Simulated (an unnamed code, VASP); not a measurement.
CsH in VASP and in the unnamed code

POSCAR

```
CsH
1.0
    0.0199250000      3.1880000000      3.1880000000
    3.2079250000      0.0000000000      3.2079250000
    3.1880000000      3.1880000000      0.0199250000
Cs H
1 1
Direct
    0.0000000000      0.0000000000      0.0000000000
    0.5000000000      0.5000000000      0.5000000000
```

File INCAR.step1:

```
ALGO = Normal
EDIFF = 1E-4
ENCUT = 520
GGA = PE
ISMEAR = 0
LASPH = T
LCHARG = F
LREAL = F
LWAVE = T
NBANDS = 12
NELM = 60
PREC = Accurate
SIGMA = 0.05
```

INCAR.step2

```
ALGO = Normal
EDIFF = 1E-6
ENCUT = 520
ISIF = 2
ISMEAR = 0
ISTART = 1
LASPH = T
LCHARG = F
LMIXTAU = T
LREAL = F
LWAVE = F
METAGGA = R2SCAN
NBANDS = 12
NELM = 60
PREC = Accurate
SIGMA = 0.05
```

KPOINTS

```
k-points
0
Gamma
  6 6 6
```

Input for the unnamed code:

```yaml
crystal:
  lattice:
    - [0.019925, 3.188, 3.188]
    - [3.207925, 0.0, 3.207925]
    - [3.188, 3.188, 0.019925]
  atoms:
    - { symbol: Cs, position: [0.0, 0.0, 0.0] }
    - { symbol: H, position: [0.5, 0.5, 0.5] }
basis:
  ecutwfc: 500
kpoints:
  mp_grid: { grid: [6, 6, 6] }
hamiltonian:
  xc: r2scan
scf:
  occupations: { method: gaussian, width: 0.05 }
output:
  forces: true
  stress: true
  eigenvalues: true
```

Change from the starting cell: strain +0.0125 x Voigt [0, 0, 0, 0, 1, 0], atoms carried along.

Alike in both runs: task single point; functional r2SCAN; k mesh 6 × 6 × 6; occupations gaussian, width 0.05 eV; no spin polarisation.

|  | VASP | unnamed code |
| --- | --- | --- |
| version | VASP 6.6.1 | unnamed code |
| potentials or method | VASP PAW PBE potentials, release 64 (Cs_sv, H) | scalar-relativistic, plane waves, PAW |
| plane-wave cutoff (eV) | 520 | 500 |
| valence electrons in the cell | 10 | 10 |

|  | VASP | unnamed code | unnamed code less VASP |
| --- | --- | --- | --- |
| gap on the k mesh at the Fermi level (eV) | 2.66 | 2.68 | +0.018 |
| least direct gap on the mesh (eV) | 2.66 | 2.68 | +0.018 |
| pressure (GPa) | 0.0 | 0.0 | -0.03 |
| traceless stress, the component that is largest in VASP (GPa) | -0.06 | -0.06 | 0.000 |

VASP's potentials were made for PBE, not for r2SCAN.

Neither program's run includes spin-orbit coupling.

Time and hardware:

- unnamed code: 6.2 s of wall time on 1 thread of an Arm Neoverse V1, started by `dft run input.yaml --threads 1 --pin off --max-ram 2560MiB --backend cpu --events-out ev --progress --plain --runs-dir out`.

Each run was timed once on a shared host, so it is rough. A run may also have computed things that aren't shown. The unnamed code was a development build. These times show the scale of the cost.
